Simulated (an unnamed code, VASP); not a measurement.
**Two plane-wave programs on Hf7TiO16**

```
CELL_PARAMETERS angstrom
7.38370 7.38370 0.00000
-3.59270 3.59270 0.00000
0.00000 0.00000 5.08091
ATOMIC_POSITIONS crystal
Ti 0.00000 0.50000 0.50000
Hf 0.50000 0.50000 0.50000
Hf 0.24887 0.00000 0.50000
Hf 0.75113 0.00000 0.50000
Hf 0.00000 0.00000 0.00000
Hf 0.50000 0.00000 0.00000
Hf 0.24796 0.50000 0.00000
Hf 0.75204 0.50000 0.00000
O 0.09406 0.27989 0.72061
O 0.59811 0.24702 0.75144
O 0.40189 0.75298 0.75144
O 0.90594 0.72011 0.72061
O 0.15403 0.79341 0.79278
O 0.65357 0.74190 0.74287
O 0.34643 0.25810 0.74287
O 0.84597 0.20659 0.79278
O 0.09406 0.72011 0.27939
O 0.59811 0.75298 0.24856
O 0.40189 0.24702 0.24856
O 0.90594 0.27989 0.27939
O 0.15403 0.20659 0.20722
O 0.65357 0.25810 0.25713
O 0.34643 0.74190 0.25713
O 0.84597 0.79341 0.20722
```

Alike in both runs: functional PBE; k mesh 2 × 4 × 4; occupations gaussian, width 0.1 eV; no spin polarisation.

The unnamed code relaxed the structure, and its values are those at the end. VASP's run is a single point on that final structure, the one shown.

```csv
,VASP,unnamed code
version,VASP 6.6.1,unnamed code
potentials or method,"VASP PAW PBE potentials, release 64 (Ti_sv, Hf_pv, O)","scalar-relativistic, plane waves, PAW"
plane-wave cutoff (eV),600,420
valence electrons in the cell,178,290
```

VASP gave:

* gap on the k mesh at the Fermi level (eV): 3.43
* least direct gap on the mesh (eV): 3.55
* pressure (GPa): -2.8
* rms of the force components (eV/Å): 0.050

**Question.** What did the unnamed code give for the same quantities?

**Answer.** gap on the k mesh at the Fermi level (eV): 3.46; least direct gap on the mesh (eV): 3.58; pressure (GPa): 0.2; rms of the force components (eV/Å): 0.008.

With one functional, cell and mesh, what is left measures potentials, basis and numerics. VASP's potentials hold 178 valence electrons a cell and the unnamed code's 290, so a difference there can come from the potentials and not from the codes.

Neither program's run includes spin-orbit coupling.

Time and hardware:

|  | unnamed code | VASP |
| --- | --- | --- |
| wall time | 196 s | not given |
| run on | 8 threads | 1 core |
| processor | Intel Xeon Platinum 8259CL (Skylake/Cascade Lake) | Intel Xeon 8259CL |
| launch command | `dft run input.yaml --threads 8 --pin off --max-ram 24576MiB --backend cpu --events-out ev --progress --plain --runs-dir out` | `mpirun -np 1 vasp_std > vasp.out` |

Each run was timed once on a shared host, so it is rough. The unnamed code's time covers its whole relaxation, of 12 steps. The unnamed code was a development build.
